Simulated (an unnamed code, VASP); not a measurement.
# Two plane-wave programs on BP

Contents of POSCAR:

```
BP
1.0
    0.0000000000      2.2899519552      2.2899519552
    2.2899519552      0.0000000000      2.2899519552
    2.2899519552      2.2899519552      0.0000000000
B P
1 1
Direct
    0.0000000000      0.0000000000      0.0000000000
    0.2500000000      0.2500000000      0.2500000000
```

The input INCAR.step1:

```
SYSTEM = BP
PREC = Accurate
ENCUT = 420
EDIFF = 1E-5
ISMEAR = 0
SIGMA = 0.01
LREAL = .FALSE.
LASPH = .TRUE.
NELM = 120
ALGO = Normal
ISIF = 2
LWAVE = .TRUE.
LCHARG = .FALSE.
GGA = PE
NBANDS = 11
GGA_COMPAT = .FALSE.
```

INCAR.step2

```
SYSTEM = BP
PREC = Accurate
ENCUT = 420
EDIFF = 1E-6
ISMEAR = 0
SIGMA = 0.01
LREAL = .FALSE.
LASPH = .TRUE.
NELM = 120
ALGO = Normal
ISIF = 2
LWAVE = .FALSE.
LCHARG = .FALSE.
GGA = PE
LHFCALC = .TRUE.
AEXX = 0.25
PRECFOCK = Normal
ISTART = 1
NBANDS = 11
GGA_COMPAT = .FALSE.
```

Contents of KPOINTS:

```
regular mesh
0
G
  6 6 6
  0 0 0
```

Input for the unnamed code:

```yaml
crystal:
  lattice:
    - [0.0, 2.2899519552, 2.2899519552]
    - [2.2899519552, 0.0, 2.2899519552]
    - [2.2899519552, 2.2899519552, 0.0]
  atoms:
    - { symbol: B, position: [0.0, 0.0, 0.0] }
    - { symbol: P, position: [0.25, 0.25, 0.25] }
scf:
  occupations: { method: fixed }
output:
  forces: true
  stress: true
  eigenvalues: true
  write_density: true
  write_potential: true
  elf: true
  volumetric_format: npy
hamiltonian:
  xc: pbe0
basis:
  ecutwfc: 520
kpoints:
  mp_grid: { grid: [6, 6, 6] }
```

Alike in both runs: task single point; functional PBE0; k mesh 6 × 6 × 6; no spin polarisation.

```csv
,VASP,unnamed code
version,VASP 6.6.1,unnamed code
potentials or method,"VASP PAW PBE potentials, release 64 (B, P)","scalar-relativistic, plane waves, PAW"
plane-wave cutoff (eV),420,520
occupations,"gaussian, width 0.01 eV",fixed
valence electrons in the cell,8,8
```

```tsv
	VASP	unnamed code	unnamed code less VASP
gap on the k mesh at the Fermi level (eV)	2.84	2.82	-0.021
least direct gap on the mesh (eV)	5.01	4.98	-0.024
```

The unnamed code's warnings: stress exchange threshold loose, stress scf threshold loose.

Run times:

|  | unnamed code | VASP |
| --- | --- | --- |
| wall time | 2.9 s | not given |
| run on | 8 threads | 1 core |
| processor | Arm Neoverse V1 | Intel Xeon 8259CL |
| launch command | `dft run input.yaml --threads 8 --pin off --max-ram 16384MiB --backend cpu --events-out ev --progress --plain --runs-dir out` | `mpirun -np 1 vasp_std > vasp.out` |

Each run was timed once on a shared host, so it is rough. A run may also have computed things that aren't shown. The unnamed code was a development build.
